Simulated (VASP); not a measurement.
# MoS2 in VASP: further runs, part 2 of 3

VASP 6.6.1. Earlier steps stand in the parts before.

## Step 3: Single point, PBE

Contents of INCAR:

```
SYSTEM = MoS2
ALGO = Normal
DIPOL = 0.5 0.5 0.522
EDIFF = 1E-6
ENCUT = 400
GGA = PE
GGA_COMPAT = .FALSE.
IDIPOL = 3
ISIF = 2
ISMEAR = -1
LASPH = .TRUE.
LCHARG = .FALSE.
LDIPOL = .TRUE.
LREAL = .FALSE.
LWAVE = .FALSE.
NBANDS = 35
NELM = 120
NELMDL = -8
PREC = Accurate
SIGMA = 0.05
```

Contents of KPOINTS:

```
k-points
0
G
  10 10 1
  0 0 0
```

Contents of POSCAR:

```
MoS2
1.0
    3.1630007135      0.0000000000      0.0000000000
   -1.5815003568      2.7392389701      0.0000000000
    0.0000000000      0.0000000000     24.1268233650
S Mo
4 2
Direct
    0.3333333333      0.6666666667      0.3108573345
    0.3333333333      0.6666666667      0.4353450600
    0.0000000000      0.0000000000      0.6057382171
    0.0000000000      0.0000000000      0.7358893322
    0.6666666667      0.3333333333      0.3731138871
    0.3333333333      0.6666666667      0.6708164477
```

Potentials or basis: VASP PAW PBE potentials, release 64 (S, Mo_sv).

Run with:

```console
$ cat potpaw_PBE.64/S/POTCAR potpaw_PBE.64/Mo_sv/POTCAR > POTCAR
$ mpirun -np 1 vasp_std > vasp.out
```

OUTCAR:

```text
SYSTEM = MoS2
   EDIFF = 1E-6
   ENCUT = 400
   GGA = PE
   ISIF = 2
   ISMEAR = -1
   LASPH = .TRUE.
   LREAL = .FALSE.
   NELM = 120
   NELMDL = -8
   PREC = Accurate

 ion  position               nearest neighbor table
   1  0.333  0.667  0.311-   5 2.36   5 2.36   5 2.36
   2  0.333  0.667  0.435-   5 2.36   5 2.36   5 2.36
   3  0.000  0.000  0.606-   6 2.41   6 2.41   6 2.41
   4  0.000  0.000  0.736-   6 2.41   6 2.41   6 2.41
   5  0.667  0.333  0.373-   2 2.36   2 2.36   2 2.36   1 2.36   1 2.36   1 2.36
   6  0.333  0.667  0.671-   4 2.41   4 2.41   4 2.41   3 2.41   3 2.41   3 2.41

  LATTYP: Found a hexagonal cell.
 ALAT       =     3.1630007135
 C/A-ratio  =     7.6278273546

  Lattice vectors:

 A1 = (   3.1630007135,   0.0000000000,   0.0000000000)
 A2 = (  -1.5815003568,   2.7392389701,   0.0000000000)
 A3 = (   0.0000000000,   0.0000000000,  24.1268233650)

Analysis of symmetry for initial positions (statically):
=====================================================================
 Subroutine PRICEL returns:
 Original cell was already a primitive cell.

 Routine SETGRP: Setting up the symmetry group for a
 hexagonal supercell.

 Subroutine GETGRP returns: Found  6 space group operations
 (whereof  6 operations were pure point group operations)
 out of a pool of 24 trial point group operations.

The static configuration has the point symmetry C_3v.

Analysis of symmetry for dynamics (positions and initial velocities):
=====================================================================
 Subroutine PRICEL returns:
 Original cell was already a primitive cell.

 Routine SETGRP: Setting up the symmetry group for a
 hexagonal supercell.

 Subroutine GETGRP returns: Found  6 space group operations
 (whereof  6 operations were pure point group operations)
 out of a pool of 24 trial point group operations.

The dynamic configuration has the point symmetry C_3v.

 Subroutine INISYM returns: Found  6 space group operations
 (whereof  6 operations are pure point group operations),
 and found     1 'primitive' translations

----------------------------------------------------------------------------------------

                                     Primitive cell

  volume of cell :     209.0400

  direct lattice vectors                    reciprocal lattice vectors
     3.163000713  0.000000000  0.000000000     0.316155477  0.182532450  0.000000000
    -1.581500357  2.739238970  0.000000000     0.000000000  0.365064900  0.000000000
     0.000000000  0.000000000 24.126823365     0.000000000  0.000000000  0.041447645

  length of vectors
     3.163000713  3.163000714 24.126823365     0.365064900  0.365064900  0.041447645

  position of ions in fractional coordinates (direct lattice)
     0.333333333  0.666666667  0.310857334
     0.333333333  0.666666667  0.435345060
     0.000000000  0.000000000  0.605738217
     0.000000000  0.000000000  0.735889332
     0.666666667  0.333333333  0.373113887
     0.333333333  0.666666667  0.670816448

  ion indices of the primitive-cell ions
   primitive index   ion index
[... 43 lines left out ...]
  0.300000  0.100000  0.000000     12.000000
  0.400000  0.100000  0.000000     12.000000
  0.200000  0.200000  0.000000      6.000000
  0.300000  0.200000  0.000000     12.000000
  0.400000  0.200000  0.000000      6.000000
  0.300000  0.300000  0.000000      6.000000
   k-points           NKPTS =     14   k-points in BZ     NKDIM =     14   number of bands    NBANDS=     35
   number of dos      NEDOS =    301   number of ions     NIONS =      6
   total plane-waves  NPLWV =  92160
   dimension x,y,z NGX =    24 NGY =   24 NGZ =  160
   dimension x,y,z NGXF=    48 NGYF=   48 NGZF=  320
   ions per type =               4   2
   NGX,Y,Z   is equivalent  to a cutoff of  12.61, 12.61, 11.02 a.u.
   NGXF,Y,Z  is equivalent  to a cutoff of  25.23, 25.23, 22.05 a.u.
 SYSTEM =  MoS2
   PREC   = accura    normal or accurate (medium, high low for compatibility)
   ISTART =      0    job   : 0-new  1-cont  2-samecut
   ICHARG =      2    charge: 1-file 2-atom 10-const
   ISPIN  =      1    spin polarized calculation?
   LNONCOLLINEAR =      F non collinear calculations
   LSORBIT =      F    spin-orbit coupling
   LASPH  =      T    aspherical Exc in radial PAW
   ENCUT  =  400.0 eV  29.40 Ry    5.42 a.u.   5.16  5.16 39.34*2*pi/ulx,y,z
   NELM   =    120;   NELMIN=  2; NELMDL= -8     # of ELM steps
   EDIFF  = 0.1E-05   stopping-criterion for ELM
   LREAL  =      F    real-space projection
   EDIFFG = 0.1E-04   stopping-criterion for IOM
   NSW    =      0    number of steps for IOM
   IBRION =     -1    ionic relax: 0-MD 1-quasi-New 2-CG
   NFREE  =      0    steps in history (QN), initial steepest desc. (CG)
   ISIF   =      2    stress and relaxation
   ISYM   =      2    0-nonsym 1-usesym 2-fastsym
   POTIM  = 0.5000    time-step for ionic-motion
   TEBEG  =    0.0;   TEEND  =   0.0 temperature during run
   PSTRESS=    0.0 pullay stress
   NELECT =      52.0000    total number of electrons
   NUPDOWN=      -1.0000    fix difference up-down
   EMIN   =  10.00;   EMAX   =-10.00  energy-range for DOS
   EFERMI =   0.00;   METHOD = LEGACY
   ISMEAR =    -1;   SIGMA  =   0.05  broadening in eV -4-tet -1-fermi 0-gaus
   EFERMI_NEDOS =   21; number of points for ismear=-14 and -15
   IALGO  =     38    algorithm
   IMIX   =      4    mixing-type and parameters
     AMIX     =   0.40;   BMIX     =  1.00
     AMIX_MAG =   1.60;   BMIX_MAG =  1.00
  volume/ion in A,a.u.               =      34.84       235.11
  Fermi-wavevector in a.u.,A,eV,Ry     =   1.029594  1.945651 14.423054  1.060065
  Thomas-Fermi vector in A             =   2.163650
   LORBIT       =      0    0 simple, 1 ext, 2 COOP (PROOUT), +10 PAW based schemes
   GGA     = PE    functional components
   LHFCALC =     F    Hartree Fock is set to
   AEXX    =    0.0000 exact exchange contribution
   IVDW    =     0    specifies the selected vdW correction
   LEPSILON=     F    determine dielectric tensor
   LRPA    =     F    only Hartree local field effects (RPA)
 non-spin polarized calculation
  energy-cutoff  :      400.00
  volume of cell :      209.04
 maximum number of plane-waves:      3821
 NGX is ok and might be reduce to    24

 dipolmoment           0.000000      0.000000      0.000129 electrons x Angstroem

 number of electron      51.9999996 magnetization

 dipolmoment           0.000000      0.000000     -0.000008 electrons x Angstroem

 Free energy of the ion-electron system (eV)
  ---------------------------------------------------
  ext. energy  EPLUGINS =         0.00000000
  ---------------------------------------------------
  free energy    TOTEN  =       -43.60418319 eV

  energy without entropy =      -43.60418314  energy(sigma->0) =      -43.60418317

 E-fermi :   1.5312     XC(G=0):  -6.0528

 val. band max:        0.8339053778   @ k =   0.0000   0.0000   0.0000
 cond. band min:       2.2984739754   @ k =   0.3000   0.3000   0.0000
 fundamental gap:      1.4645685976
 Fermi energy:         1.5312405726

 k-point     1 :       0.0000    0.0000    0.0000
  band No.  band energies     occupation
      1     -60.2324      2.00000
      2     -60.2075      2.00000
      3     -34.4095      2.00000
      4     -34.3627      2.00000
      5     -34.1970      2.00000
      6     -34.1970      2.00000
[... 521 lines left out ...]
     34       5.6890      0.00000
     35       7.7976      0.00000

------------------------ aborting loop because EDIFF is reached ----------------------------------------

 vacuum level on the upper side and lower side of the slab       (xc-potential included)        -0.133        -0.142

  FORCE on cell =-STRESS in cart. coord.  units (eV):
  Direction    XX          YY          ZZ          XY          YZ          ZX
  --------------------------------------------------------------------------------------
  -------------------------------------------------------------------------------------
  Total        2.5148097      2.5148097      3.8786791     -0.0000000      0.0000000      0.0000000
  in kB       19.2746435     19.2746435     29.7279577     -0.0000000      0.0000000      0.0000000
  external PRESSURE =      22.7590815 kB  Pullay stress =       0.0000000 kB

 VOLUME and BASIS-vectors are now :
 -----------------------------------------------------------------------------
  energy-cutoff  :      400.00
  volume of cell :      209.04
      direct lattice vectors                 reciprocal lattice vectors
     3.163000713  0.000000000  0.000000000     0.316155477  0.182532450  0.000000000
    -1.581500357  2.739238970  0.000000000     0.000000000  0.365064900  0.000000000
     0.000000000  0.000000000 24.126823365     0.000000000  0.000000000  0.041447645

 POSITION                                       TOTAL-FORCE (eV/Angst)
 -----------------------------------------------------------------------------------
     -0.00000      1.82616      7.50000         0.000000      0.000000     -1.372769
     -0.00000      1.82616     10.50349        -0.000000      0.000000      1.380437
      0.00000      0.00000     14.61454         0.000000      0.000000      0.014222
      0.00000      0.00000     17.75467         0.000000      0.000000     -0.010404
      1.58150      0.91308      9.00205         0.000000     -0.000000     -0.012287
     -0.00000      1.82616     16.18467        -0.000000      0.000000      0.000802
 -----------------------------------------------------------------------------------
    total drift:                                0.000000     -0.000000      0.000153

  FREE ENERGIE OF THE ION-ELECTRON SYSTEM (eV)
  ---------------------------------------------------
  free  energy   TOTEN  =       -43.6041831875 eV

  energy  without entropy=      -43.6041831444  energy(sigma->0) =      -43.60418317

 vacuum level on the upper side and lower side of the slab         6.416         6.406
```

Wall time 3 min (1 thread of Intel Xeon 8481C, shared host); peak memory 0.3 GiB.

Results:

```yaml
Free_energy: -43.6042 eV
Largest_force: 1.380 eV/Å
Band_gap_on_the_k_mesh: 1.46 eV (least direct gap 1.78 eV)
```

Forces on the atoms (eV/Å):
```
S    0.000  0.000 -1.373
S    0.000  0.000  1.380
S    0.000  0.000  0.014
S    0.000  0.000 -0.010
Mo   0.000  0.000 -0.012
Mo   0.000  0.000  0.001
```

Levels at points of the mesh, in eV from the valence-band top:
```csv
k point,band 23,band 24,band 25,band 26,band 27,band 28,band 29,band 30
"(0.00, 0.00, 0.00)",-1.65,-1.65,-0.32,0.00,2.59,2.59,2.61,2.61
"(0.50, 0.00, 0.00)",-1.38,-1.12,-0.90,-0.84,2.00,2.12,2.58,2.62
```

## Step 4: Single point, PBE

Contents of INCAR:

```
SYSTEM = MoS2
PREC = Accurate
ENCUT = 400
EDIFF = 1E-6
ISMEAR = -1
SIGMA = 0.05
LREAL = .FALSE.
LASPH = .TRUE.
NELM = 120
ALGO = Normal
ISIF = 2
LWAVE = .FALSE.
LCHARG = .TRUE.
LDIPOL = .TRUE.
IDIPOL = 3
DIPOL = 0.5 0.5 0.525
GGA = PE
LELF = .TRUE.
LVHAR = .TRUE.
LVACPOTAV = .TRUE.
NBANDS = 35
GGA_COMPAT = .FALSE.
NELMDL = -8
```

Contents of KPOINTS:

```
Automatic mesh
0
G
  10 10 1
  0 0 0
```

Contents of POSCAR:

```
MoS2
1.0
    3.1630007135      0.0000000000      0.0000000000
   -1.5815003568      2.7392389701      0.0000000000
    0.0000000000      0.0000000000     24.1268233650
S Mo
4 2
Direct
    0.3333333333      0.6666666667      0.3108573345
    0.3333333333      0.6666666667      0.4353450600
    0.0000000000      0.0000000000      0.6111256353
    0.0000000000      0.0000000000      0.7413081065
    0.6666666667      0.3333333333      0.3731138871
    0.3333333333      0.6666666667      0.6762188073
```

Potentials or basis: VASP PAW PBE potentials, release 64 (S, Mo_sv).

Run with:

```console
$ cat potpaw_PBE.64/S/POTCAR potpaw_PBE.64/Mo_sv/POTCAR > POTCAR
$ mpirun -np 1 vasp_std > vasp.out
```

OUTCAR:

```text
SYSTEM = MoS2
   PREC = Accurate
   ENCUT = 400
   EDIFF = 1E-6
   ISMEAR = -1
   LREAL = .FALSE.
   LASPH = .TRUE.
   NELM = 120
   ISIF = 2
   GGA = PE
   NELMDL = -8

 ion  position               nearest neighbor table
   1  0.333  0.667  0.311-   5 2.36   5 2.36   5 2.36
   2  0.333  0.667  0.435-   5 2.36   5 2.36   5 2.36
   3  0.000  0.000  0.611-   6 2.41   6 2.41   6 2.41
   4  0.000  0.000  0.741-   6 2.41   6 2.41   6 2.41
   5  0.667  0.333  0.373-   2 2.36   2 2.36   2 2.36   1 2.36   1 2.36   1 2.36
   6  0.333  0.667  0.676-   4 2.41   4 2.41   4 2.41   3 2.41   3 2.41   3 2.41

  LATTYP: Found a hexagonal cell.
 ALAT       =     3.1630007135
 C/A-ratio  =     7.6278273546

  Lattice vectors:

 A1 = (   3.1630007135,   0.0000000000,   0.0000000000)
 A2 = (  -1.5815003568,   2.7392389701,   0.0000000000)
 A3 = (   0.0000000000,   0.0000000000,  24.1268233650)

Analysis of symmetry for initial positions (statically):
=====================================================================
 Subroutine PRICEL returns:
 Original cell was already a primitive cell.
[... 175 lines left out ...]
 fundamental gap:      1.4806621158
 Fermi energy:         1.5237474046

 k-point     1 :       0.0000    0.0000    0.0000
  band No.  band energies     occupation
      1     -60.2328      2.00000
      2     -60.2071      2.00000
      3     -34.4099      2.00000
      4     -34.3622      2.00000
      5     -34.1974      2.00000
      6     -34.1974      2.00000
[... 521 lines left out ...]
     34       5.6898      0.00000
     35       7.8052      0.00000

------------------------ aborting loop because EDIFF is reached ----------------------------------------

  FORCE on cell =-STRESS in cart. coord.  units (eV):
  Direction    XX          YY          ZZ          XY          YZ          ZX
  --------------------------------------------------------------------------------------
  -------------------------------------------------------------------------------------
  Total        2.5030826      2.5030826      3.8446428     -0.0000000      0.0000000      0.0000000
  in kB       19.1847618     19.1847618     29.4670884     -0.0000000      0.0000000      0.0000000
  external PRESSURE =      22.6122040 kB  Pullay stress =       0.0000000 kB

 VOLUME and BASIS-vectors are now :
 -----------------------------------------------------------------------------
  energy-cutoff  :      400.00
  volume of cell :      209.04
      direct lattice vectors                 reciprocal lattice vectors
     3.163000713  0.000000000  0.000000000     0.316155477  0.182532450  0.000000000
    -1.581500357  2.739238970  0.000000000     0.000000000  0.365064900  0.000000000
     0.000000000  0.000000000 24.126823365     0.000000000  0.000000000  0.041447645

 POSITION                                       TOTAL-FORCE (eV/Angst)
 -----------------------------------------------------------------------------------
     -0.00000      1.82616      7.50000         0.000000      0.000000     -1.372603
     -0.00000      1.82616     10.50349         0.000000      0.000000      1.382647
      0.00000      0.00000     14.74452        -0.000000      0.000000      0.019066
      0.00000      0.00000     17.88541        -0.000000      0.000000     -0.017623
      1.58150      0.91308      9.00205         0.000000     -0.000000     -0.011742
     -0.00000      1.82616     16.31501         0.000000      0.000000      0.000256
 -----------------------------------------------------------------------------------
    total drift:                                0.000000      0.000000     -0.000552

  FREE ENERGIE OF THE ION-ELECTRON SYSTEM (eV)
  ---------------------------------------------------
  free  energy   TOTEN  =       -43.6045457022 eV

  energy  without entropy=      -43.6045456646  energy(sigma->0) =      -43.60454568

 vacuum level on the upper side and lower side of the slab         6.532         6.531
```

OSZICAR:

```text
N       E                     dE             d eps       ncg     rms          rms(c)
DAV:   1     0.364962713069E+03    0.36496E+03   -0.25226E+04  1204   0.105E+03
DAV:   2    -0.236310834589E+02   -0.38859E+03   -0.37818E+03  1274   0.291E+02
DAV:   3    -0.459339920976E+02   -0.22303E+02   -0.21953E+02  1205   0.644E+01
[... 19 lines left out ...]
DAV:  23    -0.436045040844E+02   -0.27328E-04   -0.75604E-07   816   0.202E-03    0.207E-03
DAV:  24    -0.436045371014E+02   -0.33017E-04   -0.14848E-06   834   0.262E-03    0.601E-04
DAV:  25    -0.436045433162E+02   -0.62148E-05   -0.29491E-07   790   0.112E-03    0.653E-04
DAV:  26    -0.436045448555E+02   -0.15394E-05   -0.44101E-08   627   0.620E-04    0.242E-04
DAV:  27    -0.436045457022E+02   -0.84668E-06   -0.47718E-08   650   0.482E-04
   1 F= -.43604546E+02 E0= -.43604546E+02  d E =-.376198E-07
```

stdout:

```text
POSCAR found type information on POSCAR S Mo
 POSCAR found :  2 types and       6 ions
 scaLAPACK will be used
 LDA part: xc-table for (Slater+PW92), standard interpolation
 POSCAR, INCAR and KPOINTS ok, starting setup
 FFT: planning ... GRIDC
 FFT: planning ... GRID_SOFT
 FFT: planning ... GRID
 WAVECAR not read
 entering main loop
 -----------------------------------------------------------------------------
|                                                                             |
|           W    W    AA    RRRRR   N    N  II  N    N   GGGG   !!!           |
|           W    W   A  A   R    R  NN   N  II  NN   N  G    G  !!!           |
|           W    W  A    A  R    R  N N  N  II  N N  N  G       !!!           |
|           W WW W  AAAAAA  RRRRR   N  N N  II  N  N N  G  GGG   !            |
|           WW  WW  A    A  R   R   N   NN  II  N   NN  G    G                |
|           W    W  A    A  R    R  N    N  II  N    N   GGGG   !!!           |
|                                                                             |
|     Did not find any points to average over, which means that no vacuum     |
|     field-free region was found. Please increase the size of  your cell     |
|     in the dimension of the dipole correction to obtain accurate            |
|     workfunction values.                                                    |
|                                                                             |
 -----------------------------------------------------------------------------
```

Run time: 2.3 min. Hardware: 1 thread of Intel Xeon 8481C, shared host; peak memory 0.3 GiB.

Results:

```yaml
Free_energy: -43.6045 eV
Largest_force: 1.383 eV/Å
Band_gap_on_the_k_mesh: 1.48 eV (least direct gap 1.78 eV)
```

Forces on the atoms (eV/Å):
```
S    0.000  0.000 -1.373
S    0.000  0.000  1.383
S    0.000  0.000  0.019
S    0.000  0.000 -0.018
Mo   0.000  0.000 -0.012
Mo   0.000  0.000  0.000
```

[end of part 2 of 3]
